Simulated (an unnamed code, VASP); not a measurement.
**Two plane-wave programs on Si3O**

INCAR

```
SYSTEM = Si3O
PREC = Accurate ; ENCUT = 520
EDIFF = 1E-7 ; ISMEAR = 0
SIGMA = 0.1 ; LREAL = .FALSE.
LASPH = .TRUE. ; NELM = 80
ALGO = Normal ; ISIF = 2
LWAVE = .FALSE. ; LCHARG = .FALSE.
GGA = PE ; NBANDS = 17
```

Contents of KPOINTS:

```
regular mesh
0
G
  6 6 6
  0 0 0
```

The input POSCAR:

```
Si3O
1.0
    3.7092692186      0.0000000000      0.0000000000
    0.0000000000      3.7092692186      0.0000000000
    0.0000000000      0.0000000000      3.7092692186
Si O
3 1
Direct
    0.0000000000      0.5000000000      0.5000000000
    0.5000000000      0.0000000000      0.5000000000
    0.5000000000      0.5000000000      0.0000000000
    0.0000000000      0.0000000000      0.0000000000
```

Input for the unnamed code:

```yaml
crystal:
  lattice:
    - [3.7092692186, 0.0, 0.0]
    - [0.0, 3.7092692186, 0.0]
    - [0.0, 0.0, 3.7092692186]
  atoms:
    - { symbol: Si, position: [0.0, 0.5, 0.5] }
    - { symbol: Si, position: [0.5, 0.0, 0.5] }
    - { symbol: Si, position: [0.5, 0.5, 0.0] }
    - { symbol: O, position: [0.0, 0.0, 0.0] }
basis:
  ecutwfc: 420
kpoints:
  mp_grid: { grid: [6, 6, 6] }
hamiltonian:
  xc: pbe
scf:
  occupations: { method: gaussian, width: 0.1 }
  lower_state_search: "off"
output:
  forces: true
  stress: true
  eigenvalues: true
```

Alike in both runs: task single point; functional PBE; k mesh 6 × 6 × 6; occupations gaussian, width 0.1 eV; no spin polarisation.

|  | VASP | unnamed code |
| --- | --- | --- |
| version | VASP 6.6.1 | unnamed code |
| potentials or method | VASP PAW PBE potentials, release 64 (Si, O) | scalar-relativistic, plane waves, PAW |
| plane-wave cutoff (eV) | 520 | 420 |
| valence electrons in the cell | 18 | 18 |

The unnamed code gave:

- gap on the k mesh at the Fermi level (eV): none
- pressure (GPa): 2.6

Task: Which values does VASP return?

Result: gap on the k mesh at the Fermi level (eV): none; pressure (GPa): 2.5.

A gap of «none» marks a metal or a gap that the smearing closes. With one functional, cell and mesh, what is left measures potentials, basis and numerics.

How long it took:

- unnamed code: 0.89 s of wall time on 1 thread of an Intel Xeon Platinum 8488C (Sapphire Rapids), started by `dft run input.yaml --threads 1 --pin off --max-ram 2560MiB --backend cpu --events-out ev --progress --plain --runs-dir out`.

Each time is that of a single run on a shared host, so it is rough. A run may also have computed things that aren't shown. The unnamed code was a development build.
